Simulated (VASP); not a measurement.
# AlRu (Pm-3m) in VASP: further runs

The runs below take AlRu through single point, with PBE.

Program: VASP 6.6.1. These are calculated values, not measurements. Logs are shortened: lines on timing, memory, paths and dates and some standing lists are left out, and cuts for length are marked.

### Step 1. The cell of the first run

It takes space group Pm-3m (No. 221, cubic). Conventional cell: a = 3.003 Å, b = 3.003 Å, c = 3.003 Å, α = 90.00°, β = 90.00°, γ = 90.00°. Within 3.4 Å of Al (site symmetry m-3m) lie 8 Ru at 2.60 Å and 6 Al at 3.00 Å. Ru (site symmetry m-3m) has 8 Al at 2.60 Å and 6 Ru at 3.00 Å within 3.4 Å.

### Step 2. Single point, PBE

INCAR reads:

```
SYSTEM = AlRu
PREC = Accurate
ENCUT = 500
EDIFF = 1E-6
ISMEAR = 1
SIGMA = 0.1
LREAL = .False.
LASPH = .True.
NELM = 120
ALGO = Normal
ISIF = 2
LWAVE = .False.
LCHARG = .False.
GGA = PE
NBANDS = 16
GGA_COMPAT = .False.
```

KPOINTS reads:

```
Automatic mesh
0
Gamma
  13 13 13
  0 0 0
```

POSCAR reads:

```
AlRu
1.0
    3.0034414113      0.0000000000      0.0000000000
    0.0000000000      3.0034414113      0.0000000000
    0.0000000000      0.0000000000      3.0034414113
Al Ru
1 1
Direct
    0.0000000000      0.0000000000      0.0000000000
    0.5000000000      0.5000000000      0.5000000000
```

Potentials or basis: VASP PAW PBE potentials, release 64 (Al, Ru_pv).

Command:

```
cat potpaw_PBE.64/Al/POTCAR potpaw_PBE.64/Ru_pv/POTCAR > POTCAR
mpirun -np 1 vasp_std > vasp.out
```

OUTCAR:

```text
SYSTEM = AlRu
   PREC = Accurate
   ENCUT = 500
   EDIFF = 1E-6
   ISMEAR = 1
   LREAL = .False.
   LASPH = .True.
   NELM = 120
   ISIF = 2
   GGA = PE

 ion  position               nearest neighbor table
   1  0.000  0.000  0.000-   2 2.60   2 2.60   2 2.60   2 2.60   2 2.60   2 2.60   2 2.60   2 2.60

   2  0.500  0.500  0.500-   1 2.60   1 2.60   1 2.60   1 2.60   1 2.60   1 2.60   1 2.60   1 2.60

  LATTYP: Found a simple cubic cell.
 ALAT       =     3.0034414113

  Lattice vectors:

 A1 = (   3.0034414113,   0.0000000000,   0.0000000000)
 A2 = (   0.0000000000,   3.0034414113,   0.0000000000)
 A3 = (   0.0000000000,   0.0000000000,   3.0034414113)

Analysis of symmetry for initial positions (statically):
=====================================================================
 Subroutine PRICEL returns:
 Original cell was already a primitive cell.

 Routine SETGRP: Setting up the symmetry group for a
 simple cubic supercell.

 Subroutine GETGRP returns: Found 48 space group operations
 (whereof 48 operations were pure point group operations)
 out of a pool of 48 trial point group operations.

The static configuration has the point symmetry O_h .

Analysis of symmetry for dynamics (positions and initial velocities):
=====================================================================
 Subroutine PRICEL returns:
 Original cell was already a primitive cell.

 Routine SETGRP: Setting up the symmetry group for a
 simple cubic supercell.

 Subroutine GETGRP returns: Found 48 space group operations
 (whereof 48 operations were pure point group operations)
 out of a pool of 48 trial point group operations.

The dynamic configuration has the point symmetry O_h .

 Subroutine INISYM returns: Found 48 space group operations
 (whereof 48 operations are pure point group operations),
 and found     1 'primitive' translations

----------------------------------------------------------------------------------------

                                     Primitive cell

  volume of cell :      27.0930

  direct lattice vectors                    reciprocal lattice vectors
     3.003441411  0.000000000  0.000000000     0.332951392  0.000000000  0.000000000
     0.000000000  3.003441411  0.000000000     0.000000000  0.332951392  0.000000000
     0.000000000  0.000000000  3.003441411     0.000000000  0.000000000  0.332951392

  length of vectors
     3.003441411  3.003441411  3.003441411     0.332951392  0.332951392  0.332951392

  position of ions in fractional coordinates (direct lattice)
     0.000000000  0.000000000  0.000000000
     0.500000000  0.500000000  0.500000000

  ion indices of the primitive-cell ions
   primitive index   ion index
                 1           1
                 2           2

----------------------------------------------------------------------------------------

 KPOINTS: Automatic mesh

Automatic generation of k-mesh.
 Grid dimensions read from file:
 generate k-points for:   13   13   13

 Generating k-lattice:

  Cartesian coordinates                     Fractional coordinates (reciprocal lattice)
     0.025611646  0.000000000  0.000000000     0.076923077  0.000000000  0.000000000
     0.000000000  0.025611646  0.000000000     0.000000000  0.076923077  0.000000000
     0.000000000  0.000000000  0.025611646     0.000000000  0.000000000  0.076923077

  Length of vectors
     0.025611646  0.025611646  0.025611646

  Shift w.r.t. Gamma in fractional coordinates (k-lattice)
     0.000000000  0.000000000  0.000000000

 Subroutine IBZKPT returns following result:
 ===========================================

 Found     84 irreducible k-points:

 Following reciprocal coordinates:
            Coordinates               Weight
  0.000000  0.000000  0.000000      1.000000
  0.076923  0.000000  0.000000      6.000000
  0.153846  0.000000  0.000000      6.000000
  0.230769  0.000000  0.000000      6.000000
  0.307692  0.000000  0.000000      6.000000
  0.384615  0.000000  0.000000      6.000000
[... 16 lines left out ...]
  0.307692  0.307692  0.000000     12.000000
  0.384615  0.307692  0.000000     24.000000
 [... further k-points ...]
   k-points           NKPTS =     84   k-points in BZ     NKDIM =     84   number of bands    NBANDS=     16
   number of dos      NEDOS =    301   number of ions     NIONS =      2
   total plane-waves  NPLWV =  13824
   dimension x,y,z NGX =    24 NGY =   24 NGZ =   24
   dimension x,y,z NGXF=    48 NGYF=   48 NGZF=   48
   ions per type =               1   1
   NGX,Y,Z   is equivalent  to a cutoff of  13.28, 13.28, 13.28 a.u.
   NGXF,Y,Z  is equivalent  to a cutoff of  26.57, 26.57, 26.57 a.u.
 SYSTEM =  AlRu
   PREC   = accura    normal or accurate (medium, high low for compatibility)
   ISTART =      0    job   : 0-new  1-cont  2-samecut
   ICHARG =      2    charge: 1-file 2-atom 10-const
   ISPIN  =      1    spin polarized calculation?
   LNONCOLLINEAR =      F non collinear calculations
   LSORBIT =      F    spin-orbit coupling
   LASPH  =      T    aspherical Exc in radial PAW
   ENCUT  =  500.0 eV  36.75 Ry    6.06 a.u.   5.48  5.48  5.48*2*pi/ulx,y,z
   NELM   =    120;   NELMIN=  2; NELMDL= -5     # of ELM steps
   EDIFF  = 0.1E-05   stopping-criterion for ELM
   LREAL  =      F    real-space projection
   EDIFFG = 0.1E-04   stopping-criterion for IOM
   NSW    =      0    number of steps for IOM
   IBRION =     -1    ionic relax: 0-MD 1-quasi-New 2-CG
   NFREE  =      0    steps in history (QN), initial steepest desc. (CG)
   ISIF   =      2    stress and relaxation
   ISYM   =      2    0-nonsym 1-usesym 2-fastsym
   POTIM  = 0.5000    time-step for ionic-motion
   TEBEG  =    0.0;   TEEND  =   0.0 temperature during run
   PSTRESS=    0.0 pullay stress
   NELECT =      17.0000    total number of electrons
   NUPDOWN=      -1.0000    fix difference up-down
   EMIN   =  10.00;   EMAX   =-10.00  energy-range for DOS
   EFERMI =   0.00;   METHOD = LEGACY
   ISMEAR =     1;   SIGMA  =   0.10  broadening in eV -4-tet -1-fermi 0-gaus
   EFERMI_NEDOS =   21; number of points for ismear=-14 and -15
   IALGO  =     38    algorithm
   IMIX   =      4    mixing-type and parameters
     AMIX     =   0.40;   BMIX     =  1.00
     AMIX_MAG =   1.60;   BMIX_MAG =  1.00
  volume/ion in A,a.u.               =      13.55        91.42
  Fermi-wavevector in a.u.,A,eV,Ry     =   1.401539  2.648525 26.726096  1.964313
  Thomas-Fermi vector in A             =   2.524391
   LORBIT       =      0    0 simple, 1 ext, 2 COOP (PROOUT), +10 PAW based schemes
   GGA     = PE    functional components
   LHFCALC =     F    Hartree Fock is set to
   AEXX    =    0.0000 exact exchange contribution
   IVDW    =     0    specifies the selected vdW correction
   LEPSILON=     F    determine dielectric tensor
   LRPA    =     F    only Hartree local field effects (RPA)
 non-spin polarized calculation
 Methfessel and Paxton  Order N= 1 SIGMA  =   0.10
  energy-cutoff  :      500.00
  volume of cell :       27.09
 maximum number of plane-waves:       715
 NGX is ok and might be reduce to    24

 number of electron      16.9999996 magnetization

 Free energy of the ion-electron system (eV)
  ---------------------------------------------------
  ext. energy  EPLUGINS =         0.00000000
  ---------------------------------------------------
  free energy    TOTEN  =       -14.26303631 eV

  energy without entropy =      -14.26382319  energy(sigma->0) =      -14.26329861

 E-fermi :  10.5849     XC(G=0): -12.5046

 val. band max:       10.5711506450   @ k =   0.4615   0.1538   0.0000
 cond. band min:      10.5886889359   @ k =   0.2308   0.0769   0.0769
 fundamental gap:      0.0175382909
 Fermi energy:        10.5849164540

 k-point     1 :       0.0000    0.0000    0.0000
  band No.  band energies     occupation
      1     -31.2021      2.00000
      2     -31.2021      2.00000
      3     -31.2021      2.00000
      4       0.9450      2.00000
      5       7.0526      2.00000
      6       7.0526      2.00000
[... 8 lines left out ...]
     15      22.6951      0.00000
     16      25.4344      0.00000

 k-point     2 :       0.0769    0.0000    0.0000
  band No.  band energies     occupation
      1     -31.2137      2.00000
      2     -31.2012      2.00000
      3     -31.2012      2.00000
      4       1.0575      2.00000
      5       7.0904      2.00000
      6       7.0919      2.00000
[... 8 lines left out ...]
     15      22.6953      0.00000
     16      25.7941      0.00000

 k-point     3 :       0.1538    0.0000    0.0000
  band No.  band energies     occupation
      1     -31.2458      2.00000
      2     -31.1985      2.00000
      3     -31.1985      2.00000
      4       1.3894      2.00000
      5       7.1664      2.00000
      6       7.2040      2.00000
[... 8 lines left out ...]
     15      22.7007      0.00000
     16      26.9334      0.00000

 k-point     4 :       0.2308    0.0000    0.0000
  band No.  band energies     occupation
      1     -31.2907      2.00000
      2     -31.1946      2.00000
      3     -31.1946      2.00000
      4       1.9237      2.00000
      5       7.1616      2.00000
      6       7.3704      2.00000
[... 8 lines left out ...]
     15      23.1447      0.00000
     16      27.2614      0.00000

 k-point     5 :       0.3077    0.0000    0.0000
  band No.  band energies     occupation
      1     -31.3381      2.00000
      2     -31.1906      2.00000
      3     -31.1906      2.00000
      4       2.6342      2.00000
      5       6.9009      2.00000
      6       7.5593      2.00000
[... 8 lines left out ...]
     15      23.4746      0.00000
     16      25.8424      0.00000

 k-point     6 :       0.3846    0.0000    0.0000
  band No.  band energies     occupation
      1     -31.3772      2.00000
      2     -31.1872      2.00000
      3     -31.1872      2.00000
      4       3.4848      2.00000
      5       6.2911      2.00000
      6       7.7271      2.00000
[... 8 lines left out ...]
     15      23.6641      0.00000
     16      24.4927      0.00000

 k-point     7 :       0.4615    0.0000    0.0000
  band No.  band energies     occupation
      1     -31.3991      2.00000
      2     -31.1853      2.00000
      3     -31.1853      2.00000
      4       4.4169      2.00000
      5       5.4353      2.00000
      6       7.8270      2.00000
[... 8 lines left out ...]
     15      23.3702      0.00000
     16      23.3702      0.00000

 k-point     8 :       0.0769    0.0769    0.0000
  band No.  band energies     occupation
      1     -31.2132      2.00000
      2     -31.2122      2.00000
      3     -31.2002      2.00000
      4       1.1691      2.00000
      5       7.1283      2.00000
      6       7.1336      2.00000
[... 8 lines left out ...]
     15      22.6954      0.00000
     16      26.1145      0.00000

 k-point     9 :       0.1538    0.0769    0.0000
  band No.  band energies     occupation
      1     -31.2447      2.00000
      2     -31.2099      2.00000
      3     -31.1975      2.00000
      4       1.4979      2.00000
      5       7.2104      2.00000
      6       7.2454      2.00000
[... 8 lines left out ...]
     15      22.8289      0.00000
     16      27.1278      0.00000
[... 172 lines left out ...]
 k-point    19 :       0.2308    0.2308    0.0000
  band No.  band energies     occupation
      1     -31.2839      2.00000
      2     -31.2793      2.00000
      3     -31.1871      2.00000
      4       2.8017      2.00000
      5       7.2709      2.00000
      6       7.7565      2.00000
[... 8 lines left out ...]
     15      24.6915      0.00000
     16      25.5314      0.00000

 k-point    20 :       0.3077    0.2308    0.0000
  band No.  band energies     occupation
      1     -31.3283      2.00000
      2     -31.2766      2.00000
      3     -31.1830      2.00000
      4       3.4125      2.00000
      5       6.9951      2.00000
      6       7.9754      2.00000
[... 8 lines left out ...]
     15      23.5970      0.00000
     16      25.4076      0.00000

 k-point    21 :       0.3846    0.2308    0.0000
  band No.  band energies     occupation
      1     -31.3665      2.00000
      2     -31.2726      2.00000
      3     -31.1796      2.00000
      4       4.1035      2.00000
      5       6.4862      2.00000
      6       8.1800      2.00000
[... 8 lines left out ...]
     15      22.6970      0.00000
     16      24.5435      0.00000

 k-point    22 :       0.4615    0.2308    0.0000
  band No.  band energies     occupation
      1     -31.3881      2.00000
      2     -31.2703      2.00000
      3     -31.1777      2.00000
      4       4.7500      2.00000
      5       5.9241      2.00000
      6       8.3310      2.00000
[... 8 lines left out ...]
     15      22.6966      0.00000
     16      23.9066      0.00000

 k-point    23 :       0.3077    0.3077    0.0000
  band No.  band energies     occupation
      1     -31.3248      2.00000
      2     -31.3208      2.00000
      3     -31.1789      2.00000
      4       3.9065      2.00000
      5       6.8573      2.00000
      6       8.2465      2.00000
[... 8 lines left out ...]
     15      23.1488      0.00000
     16      25.2235      0.00000

 k-point    24 :       0.3846    0.3077    0.0000
  band No.  band energies     occupation
      1     -31.3608      2.00000
      2     -31.3183      2.00000
      3     -31.1755      2.00000
      4       4.3899      2.00000
      5       6.6429      2.00000
      6       8.4829      2.00000
[... 8 lines left out ...]
     15      22.7716      0.00000
     16      25.1987      0.00000

 [... further k-points ...]

------------------------ aborting loop because EDIFF is reached ----------------------------------------

  FORCE on cell =-STRESS in cart. coord.  units (eV):
  Direction    XX          YY          ZZ          XY          YZ          ZX
  --------------------------------------------------------------------------------------
  -------------------------------------------------------------------------------------
  Total       -0.0014995     -0.0014995     -0.0014995      0.0000000      0.0000000     -0.0000000
  in kB       -0.0886746     -0.0886746     -0.0886746      0.0000000      0.0000000     -0.0000000
  external PRESSURE =      -0.0886746 kB  Pullay stress =       0.0000000 kB

 VOLUME and BASIS-vectors are now :
 -----------------------------------------------------------------------------
  energy-cutoff  :      500.00
  volume of cell :       27.09
      direct lattice vectors                 reciprocal lattice vectors
     3.003441411  0.000000000  0.000000000     0.332951392  0.000000000  0.000000000
     0.000000000  3.003441411  0.000000000     0.000000000  0.332951392  0.000000000
     0.000000000  0.000000000  3.003441411     0.000000000  0.000000000  0.332951392

 POSITION                                       TOTAL-FORCE (eV/Angst)
 -----------------------------------------------------------------------------------
      0.00000      0.00000      0.00000         0.000000      0.000000      0.000000
      1.50172      1.50172      1.50172         0.000000      0.000000      0.000000
 -----------------------------------------------------------------------------------
    total drift:                                0.000000     -0.000000     -0.000000

  FREE ENERGIE OF THE ION-ELECTRON SYSTEM (eV)
  ---------------------------------------------------
  free  energy   TOTEN  =       -14.2630363129 eV

  energy  without entropy=      -14.2638231929  energy(sigma->0) =      -14.26329861
```

Run time: 46 s. Hardware: 1 thread of Intel Xeon 8259CL, shared host; peak memory 0.13 GiB.

Results:

```
Free energy            : -14.2630 eV
Pressure               : 0.0 GPa
Band gap on the k mesh : zero (an odd number of electrons rules out a gap without spin polarisation)
```

Levels at points of the mesh, in eV from the Fermi level:
| k point | band 7 | band 8 | band 9 | band 10 | band 11 | band 12 |
| --- | --- | --- | --- | --- | --- | --- |
| (0.00, 0.00, 0.00) | 0.15 | 0.15 | 0.15 | 5.99 | 5.99 | 5.99 |

### Step 3. Single point, PBE

INCAR reads:

```
SYSTEM = AlRu
PREC = Accurate ; ENCUT = 500
EDIFF = 1E-6 ; ISMEAR = 1
SIGMA = 0.1 ; LREAL = .False.
LASPH = .True. ; NELM = 120
ALGO = Normal ; ISIF = 2
LWAVE = .False. ; LCHARG = .True.
GGA = PE ; LELF = .True.
LVHAR = .True. ; NBANDS = 82
GGA_COMPAT = .False.
```

KPOINTS reads:

```
Automatic mesh
0
Gamma
  3 3 3
  0 0 0
```

POSCAR reads:

```
AlRu
1.0
    6.0068828226      0.0000000000      0.0000000000
    0.0000000000      6.0068828226      0.0000000000
    0.0000000000      0.0000000000      6.0068828226
Al Ru
8 8
Direct
    0.0000000000      0.0000000000      0.0000000000
    0.0000000000      0.0000000000      0.5000000000
    0.0000000000      0.5000000000      0.0000000000
    0.0000000000      0.5000000000      0.5000000000
    0.5000000000      0.0000000000      0.0000000000
    0.5000000000      0.0000000000      0.5000000000
    0.5000000000      0.5000000000      0.0000000000
    0.5000000000      0.5000000000      0.5000000000
    0.2500000000      0.2500000000      0.2500000000
    0.2500000000      0.2500000000      0.7500000000
    0.2500000000      0.7500000000      0.2500000000
    0.2500000000      0.7500000000      0.7500000000
    0.7500000000      0.2500000000      0.2500000000
    0.7500000000      0.2500000000      0.7500000000
    0.7500000000      0.7500000000      0.2500000000
    0.7500000000      0.7500000000      0.7500000000
```

Potentials or basis: VASP PAW PBE potentials, release 64 (Al, Ru_pv).

Command:

```
cat potpaw_PBE.64/Al/POTCAR potpaw_PBE.64/Ru_pv/POTCAR > POTCAR
mpirun -np 1 vasp_std > vasp.out
```

Run time: 2.6 min. Hardware: 1 thread of Intel Xeon 8259CL, shared host; peak memory 0.3 GiB.

The run converged. Its results:

```yaml
Free_energy: -114.0347 eV
Pressure: 0.0 GPa
Band_gap_on_the_k_mesh: zero (bands 68 and 69 overlap by 1.06 eV)
```

Levels at points of the mesh, in eV from the Fermi level:
| k point | band 63 | band 64 | band 65 | band 66 | band 67 | band 68 |
| --- | --- | --- | --- | --- | --- | --- |
| (0.00, 0.00, 0.00) | -1.02 | 0.30 | 0.30 | 0.30 | 0.54 | 0.54 |

The gap in the log of VASP goes by the Fermi energy; the results here count the filled bands.